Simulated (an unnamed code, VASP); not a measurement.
# TiMo17S35 in VASP and in the unnamed code

```
CELL_PARAMETERS angstrom
9.36699 0.00000 0.00000
-4.68349 8.11205 0.00000
0.00000 0.00000 12.08270
ATOMIC_POSITIONS crystal
Mo 0.22266 0.11152 0.24961
Mo 0.11098 0.22740 0.74652
Mo 0.22236 0.44456 0.24976
Mo 0.11098 0.55027 0.74651
Mo 0.22266 0.77790 0.24961
Mo 0.11074 0.88871 0.75217
Mo 0.55590 0.11133 0.24886
Mo 0.44298 0.22333 0.75140
Mo 0.55573 0.44442 0.24940
Mo 0.55573 0.77807 0.24939
Mo 0.44298 0.88634 0.75140
Mo 0.88893 0.11134 0.24949
Mo 0.77981 0.22326 0.75029
Mo 0.88893 0.44435 0.24949
Mo 0.77878 0.55439 0.75304
Mo 0.88899 0.77788 0.24951
Mo 0.77877 0.89108 0.75304
S 0.22041 0.11028 0.62236
S 0.11122 0.22246 0.37875
S 0.22171 0.11811 0.87828
S 0.11144 0.22269 0.12031
S 0.11123 0.55552 0.37875
S 0.22382 0.44525 0.61906
S 0.11144 0.55551 0.12031
S 0.22042 0.77683 0.62236
S 0.11134 0.88905 0.37868
S 0.22171 0.77028 0.87827
S 0.11147 0.88912 0.12063
S 0.55369 0.11020 0.62378
S 0.44516 0.22246 0.37851
S 0.55501 0.11086 0.87839
S 0.44456 0.22265 0.12009
S 0.55775 0.44639 0.62213
S 0.44474 0.55575 0.37844
S 0.55137 0.44517 0.87873
S 0.44421 0.55549 0.12021
S 0.55774 0.77805 0.62213
S 0.44516 0.88947 0.37851
S 0.55136 0.77289 0.87872
S 0.44456 0.88867 0.12009
S 0.88926 0.11041 0.62134
S 0.77754 0.22215 0.37852
S 0.89556 0.12016 0.87918
S 0.77834 0.22255 0.12007
S 0.88926 0.44555 0.62134
S 0.77782 0.55542 0.37867
S 0.89558 0.44210 0.87918
S 0.77791 0.55551 0.12034
S 0.88857 0.77764 0.62546
S 0.77782 0.88916 0.37867
S 0.88895 0.77782 0.88104
S 0.77791 0.88917 0.12034
Ti 0.44169 0.55418 0.74629
```

Alike in both runs: functional PBE; k mesh 1 × 1 × 1; occupations fermi-dirac, width 0.01 eV; no spin polarisation.

The unnamed code relaxed the structure, and its values are those at the end. VASP's run is a single point on that final structure, the one shown.

|  | VASP | unnamed code |
| --- | --- | --- |
| version | VASP 6.6.1 | unnamed code |
| potentials or method | VASP PAW PBE potentials, release 64 (Mo_sv, S, Ti_sv), cutoff 400 eV | plane-wave PAW DFT |
| valence electrons in the cell | 460 | 460 |

|  | VASP | unnamed code | unnamed code less VASP |
| --- | --- | --- | --- |
| rms of the force components (eV/Å) | 0.006 | 0.001 | -0.0049 |

Time and hardware:

- unnamed code: 27 s of wall time on 8 threads of an Intel Xeon Platinum 8259CL (Skylake/Cascade Lake), started by `dft run input.yaml --threads 8 --pin off --max-ram 19783MiB --backend cpu --events-out ev --progress --plain --runs-dir out`.

Each time is that of a single run on a shared host, so it is rough. The unnamed code's time covers its whole relaxation, of 6 steps. The unnamed code was a development build.
